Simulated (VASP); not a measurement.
# CuI in VASP: further runs, part 2 of 2

VASP 6.6.1. Earlier steps stand in the parts before.

## (4) Single point, r2SCAN (in-plane strain +0.01)

The input, POSCAR:

```
CuI
1.0
    3.0418141384      3.0418141384      0.0000000000
   -3.0418141384      3.0418141384      0.0000000000
    0.0000000000      3.0418141384      2.9936269838
Cu I
1 1
Direct
    0.7500000000      0.2500000000      0.5000000000
    0.0000000000      0.0000000000      0.0000000000
```

The input, INCAR.step1:

```
PREC     = Accurate       # precision mode
ENCUT    = 520            # plane-wave cutoff, eV
ISMEAR   = 0              # smearing method
SIGMA    = 0.01           # smearing width, eV
LREAL    = F              # projectors in reciprocal space
LASPH    = T              # aspherical terms in the spheres
NELM     = 100            # most SCF steps
NBANDS   = 16             # bands
GGA      = PE             # functional
ALGO     = Normal         # electronic algorithm
EDIFF    = 1E-4           # SCF threshold, eV
LWAVE    = T              # write WAVECAR
LCHARG   = F              # write CHGCAR
```

The input, INCAR.step2:

```
PREC     = Accurate       # precision mode
ENCUT    = 520            # plane-wave cutoff, eV
EDIFF    = 1E-6           # SCF threshold, eV
ISMEAR   = 0              # smearing method
SIGMA    = 0.01           # smearing width, eV
LREAL    = F              # projectors in reciprocal space
LASPH    = T              # aspherical terms in the spheres
NELM     = 100            # most SCF steps
ALGO     = Normal         # electronic algorithm
ISIF     = 2              # what is computed and relaxed
LWAVE    = F              # write WAVECAR
LCHARG   = T              # write CHGCAR
METAGGA  = R2SCAN         # meta-GGA
LMIXTAU  = T            
LELF     = T              # ELF
LVHAR    = T            
NBANDS   = 16             # bands
ISTART   = 1
```

The input, KPOINTS:

```
Automatic mesh
0
Gamma
  6 6 6
```

The run is started by

```
cat potpaw_PBE.64/Cu/POTCAR potpaw_PBE.64/I/POTCAR > POTCAR
cp INCAR.step1 INCAR
mpirun -np 1 vasp_std > vasp.out
cp INCAR.step2 INCAR
mpirun -np 1 vasp_std > vasp.out
```

Run time: 1.8 min. Hardware: 1 thread of Oxide Virtual Turin-like, shared host; peak memory 0.17 GiB.

It converged, with:

| Property | Result |
| --- | --- |
| Free energy | -35.7919 eV |
| Pressure | -0.6 GPa |
| Band gap on the k mesh | 1.61 eV |

Stress tensor (GPa, compression positive):
```
-0.71  0.00  0.00
 0.00 -0.71  0.00
 0.00  0.00 -0.43
```

Levels at points of the mesh, in eV from the valence-band top:
```csv
k point,band 5,band 6,band 7,band 8,band 9,band 10,band 11,band 12,band 13,band 14
"(0.00, 0.00, 0.00)",-1.88,-1.87,-0.03,-0.03,0.00,1.61,5.21,5.21,5.24,8.64
"(0.50, 0.00, 0.00)",-1.85,-1.84,-1.81,-0.75,-0.72,2.53,5.67,5.79,7.71,9.68
"(0.50, 0.50, 0.00)",-1.92,-1.81,-1.78,-1.55,-1.52,2.94,3.20,9.77,10.36,10.47
"(0.00, 0.00, 0.50)",-1.90,-1.79,-1.78,-1.54,-1.54,2.87,3.08,9.91,10.41,10.41
```

Caveat: the cell differs from its parent crystal (in-plane strain +0.01); the PAW data sets were made with another functional, which shifts forces and pressure a little; spin-orbit coupling is left out, which moves the levels of the heavy elements.

## (5) Single point, r2SCAN

This run uses another cell than the first one, of 27.32 Å³/atom.

The input, POSCAR:

```
CuI
1.0
    3.0116971667      3.0116971667      0.0000000000
   -3.0116971667      3.0116971667      0.0000000000
    0.0000000000      3.0116971667      3.0116971667
Cu I
1 1
Direct
    0.7500000000      0.2500000000      0.5000000000
    0.0000000000      0.0000000000      0.0000000000
```

The input, INCAR.step1:

```
SYSTEM = CuI
PREC = Accurate
ENCUT = 520
ISMEAR = -1
SIGMA = 0.1
LREAL = .FALSE.
LASPH = .TRUE.
NELM = 80
NBANDS = 16
GGA = PE
ALGO = Normal
EDIFF = 1E-4
LWAVE = .TRUE.
LCHARG = .FALSE.
```

The input, INCAR.step2:

```
SYSTEM = CuI
PREC = Accurate
ENCUT = 520
EDIFF = 1E-6
ISMEAR = -1
SIGMA = 0.1
LREAL = .FALSE.
LASPH = .TRUE.
NELM = 80
ALGO = Normal
ISIF = 2
LWAVE = .FALSE.
LCHARG = .FALSE.
METAGGA = R2SCAN
LMIXTAU = .TRUE.
NBANDS = 16
ISTART = 1
```

The input, KPOINTS:

```
Automatic mesh
0
G
  10 10 10
  0 0 0
```

The run is started by

```
cat potpaw_PBE.64/Cu/POTCAR potpaw_PBE.64/I/POTCAR > POTCAR
cp INCAR.step1 INCAR
mpirun -np 1 vasp_std > vasp.out
cp INCAR.step2 INCAR
mpirun -np 1 vasp_std > vasp.out
```

Wall time 2.7 min (1 thread of Oxide Virtual Turin-like, shared host); peak memory 0.17 GiB.

The run converged. Its results:

```
Free energy            : -35.7956 eV
Pressure               : -0.1 GPa
Band gap on the k mesh : 1.67 eV
```

Levels at points of the mesh, in eV from the valence-band top:
| k point | band 6 | band 7 | band 8 | band 9 | band 10 | band 11 | band 12 | band 13 |
| --- | --- | --- | --- | --- | --- | --- | --- | --- |
| (0.00, 0.00, 0.00) | -1.92 | 0.00 | 0.00 | 0.00 | 1.67 | 5.22 | 5.22 | 5.22 |
| (0.50, 0.00, 0.00) | -1.89 | -1.85 | -0.74 | -0.74 | 2.57 | 5.73 | 5.73 | 7.75 |
| (0.50, 0.50, 0.00) | -1.84 | -1.82 | -1.57 | -1.57 | 2.90 | 3.17 | 9.94 | 10.51 |

Caveat: the PAW data sets were made with another functional, which shifts forces and pressure a little; spin-orbit coupling is left out, which moves the levels of the heavy elements. A k mesh can miss the band edges.

## (6) Relaxation of cell and atoms, r2SCAN

This run uses another cell than the first one, of 27.86 Å³/atom.

The input, POSCAR:

```
CuI
1.0
    3.0315000000      3.0315000000      0.0000000000
   -3.0315000000      3.0315000000      0.0000000000
    0.0000000000      3.0315000000      3.0315000000
Cu I
1 1
Direct
    0.7500000000      0.2500000000      0.5000000000
    0.0000000000      0.0000000000      0.0000000000
```

The input, INCAR.step1:

```
SYSTEM = CuI
ALGO = Normal ; EDIFF = 1E-4
ENCUT = 600 ; GGA = PE
ISMEAR = -1 ; LASPH = .TRUE.
LCHARG = .FALSE. ; LREAL = .FALSE.
LWAVE = .TRUE. ; NELM = 80
PREC = Accurate ; SIGMA = 0.1
```

The input, INCAR.step2:

```
SYSTEM = CuI
ALGO = Normal ; EDIFF = 1E-7
EDIFFG = -0.002 ; ENCUT = 600
IBRION = 2 ; ISIF = 3
ISMEAR = -1 ; ISTART = 1
LASPH = .TRUE. ; LCHARG = .FALSE.
LMIXTAU = .TRUE. ; LREAL = .FALSE.
LWAVE = .FALSE. ; METAGGA = R2SCAN
NELM = 80 ; NSW = 100
PREC = Accurate ; SIGMA = 0.1
```

The input, KPOINTS:

```
k-points
0
G
  10 10 10
  0 0 0
```

Potentials or basis: VASP PAW PBE potentials, release 64 (Cu, I).

The run is started by

```
cat potpaw_PBE.64/Cu/POTCAR potpaw_PBE.64/I/POTCAR > POTCAR
cp INCAR.step1 INCAR
mpirun -np 1 vasp_std > vasp.out
cp INCAR.step2 INCAR
mpirun -np 1 vasp_std > vasp.out
```

It took 9.4 min on 1 thread of Oxide Virtual Turin-like, shared host; peak memory 0.21 GiB.

It converged, with:

| Item | Value |
| --- | --- |
| Free energy | -35.7973 eV |
| Relaxed volume | 27.29 Å³/atom |
| Relaxed cell | a = 4.258 Å, b = 4.258 Å, c = 4.258 Å, α = 60.00°, β = 60.00°, γ = 90.00° |
| Space group after relaxing (to 0.1 Å) | F-43m (No. 216) |
| Energy gained by relaxing | 1.5 meV/atom |
| Ionic steps | 3 |
| Pressure after relaxing | 0.0 GPa |
| Band gap on the k mesh | 1.68 eV |

The path:
| step | energy change (eV) | largest force (eV/Å) | pressure (GPa) | volume (Å³) |
| --- | --- | --- | --- | --- |
| 1 | 0.0000 | 0.0000 | -0.84 | 55.72 |
| 2 | -0.0031 | 0.0000 | 0.03 | 54.55 |
| 3 | -0.0031 | 0.0000 | 0.00 | 54.59 |

Final structure:
```cif
data_structure
_symmetry_space_group_name_H-M 'P 1'
_symmetry_Int_Tables_number 1
_cell_length_a 4.2579
_cell_length_b 4.2579
_cell_length_c 4.2579
_cell_angle_alpha 60.000
_cell_angle_beta 60.000
_cell_angle_gamma 90.000
_cell_volume 54.59
loop_
_atom_site_label
_atom_site_type_symbol
_atom_site_fract_x
_atom_site_fract_y
_atom_site_fract_z
_atom_site_occupancy
Cu1 Cu 0.75000 0.25000 0.50000 1
I1 I 0.00000 0.00000 0.00000 1
```

Levels at points of the mesh, in eV from the valence-band top:
| k point | band 5 | band 6 | band 7 | band 8 | band 9 | band 10 | band 11 | band 12 | band 13 |
| --- | --- | --- | --- | --- | --- | --- | --- | --- | --- |
| (0.00, 0.00, 0.00) | -1.92 | -1.92 | 0.00 | 0.00 | 0.00 | 1.68 | 5.22 | 5.22 | 5.22 |
| (0.50, 0.00, 0.00) | -1.89 | -1.89 | -1.85 | -0.75 | -0.75 | 2.57 | 5.73 | 5.73 | 7.76 |
| (0.50, 0.50, 0.00) | -1.96 | -1.84 | -1.83 | -1.57 | -1.57 | 2.90 | 3.17 | 9.95 | 10.52 |

Caveat: the PAW data sets were made with another functional, which shifts forces and pressure a little; spin-orbit coupling is left out, which moves the levels of the heavy elements.

## (7) Summary

| task | cell | k mesh | cutoff (eV) | smearing | gap on the mesh (eV) | pressure (GPa) |
| --- | --- | --- | --- | --- | --- | --- |
| single point | a = 4.302, b = 4.302, c = 4.252 Å, angles 59.6, 59.6, 90.0°, 2 atoms | 6 × 6 × 6 | 520 | gaussian 0.01 eV | 1.63 | -0.3 |
| single point | a = 4.302, b = 4.302, c = 4.268 Å, angles 59.7, 59.7, 90.0°, 2 atoms | 6 × 6 × 6 | 520 | gaussian 0.01 eV | 1.61 | -0.6 |
| single point | a = 4.259 Å, angles 60.0, 60.0, 90.0°, 2 atoms | 10 × 10 × 10 | 520 | fermi-dirac 0.1 eV | 1.67 | -0.1 |
| relaxation of cell and atoms | relaxed from a = 4.287 Å, angles 60.0, 60.0, 90.0°, 2 atoms | 10 × 10 × 10 | 600 | fermi-dirac 0.1 eV | 1.68 | 0.0 |

Alike in all rows: level r2SCAN; potentials or basis VASP PAW PBE potentials, release 64 (Cu, I); no spin polarisation.

Caveats: the PAW data sets were made with another functional, which shifts forces and pressure a little; spin-orbit coupling is left out, which moves the levels of the heavy elements.

Absolute energies hang on the potentials; compare differences alone.
